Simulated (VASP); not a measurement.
**AlTlCl3: single point with PBE**

AlTlCl3:

```
Al Tl Cl
1.0
     3.38632    1.95509    5.52984
    -3.38632    1.95509    5.52984
     0.00000   -3.91019    5.52984
Al Tl Cl
2 2 6
Direct
  0.50000 0.50000 0.50000
  0.00000 0.00000 0.00000
  0.75000 0.75000 0.75000
  0.25000 0.25000 0.25000
  0.80800 0.25000 0.69200
  0.69200 0.80800 0.25000
  0.25000 0.69200 0.80800
  0.19200 0.75000 0.30800
  0.30800 0.19200 0.75000
  0.75000 0.30800 0.19200
```

- Program: VASP 6.6.1
- Task: single point
- Functional: PBE
- Potentials or basis: VASP PAW PBE potentials, release 64 (Al, Tl_d, Cl)
- Cutoff: 520 eV
- k mesh: 4 × 4 × 4
- Occupations: gaussian, width 0.1 eV
- Spin: no spin polarisation
- Dipole correction: no
- Further INCAR settings: ALGO = Normal; EDIFF = 1e-06; NBANDS = 48

```json
{"Pressure": "8.2 GPa", "Largest force": "0.289 eV/Å", "Band gap on the k mesh": "zero (bands 37 and 38 overlap by 0.56 eV)"}
```

Forces in eV/Å, atoms in the order of the input:
```
Al   0.000  0.000  0.000
Al   0.000  0.000  0.000
Tl   0.000  0.000  0.000
Tl   0.000  0.000  0.000
Cl  -0.144 -0.250  0.000
Cl   0.289  0.000  0.000
Cl  -0.144  0.250  0.000
Cl   0.144  0.250  0.000
Cl  -0.289  0.000  0.000
Cl   0.144 -0.250  0.000
```

Stress tensor (GPa, compression positive):
```
8.69 0.00 0.00
0.00 8.69 0.00
0.00 0.00 7.20
```

Levels at points of the mesh, in eV from the Fermi level:
```csv
k point,band 34,band 35,band 36,band 37,band 38,band 39,band 40,band 41
"(0.00, 0.00, 0.00)",-4.65,-4.63,-4.63,-2.39,1.49,1.49,1.59,2.62
"(0.50, 0.00, 0.00)",-5.00,-4.31,-4.31,-0.49,-0.49,0.73,0.73,2.01
"(0.50, 0.50, 0.50)",-5.06,-4.00,-4.00,-0.38,-0.38,0.53,0.53,2.49
"(0.50, 0.50, 0.00)",-4.81,-4.36,-3.98,-0.43,0.44,1.07,1.31,1.61
```

Wall time 110 s on 1 thread of AMD EPYC 9R14 (Zen 4), on a shared host, peak memory 0.37 GiB.

Caveat: the cell stands under pressure; spin-orbit coupling is left out, which moves the levels of the heavy elements.
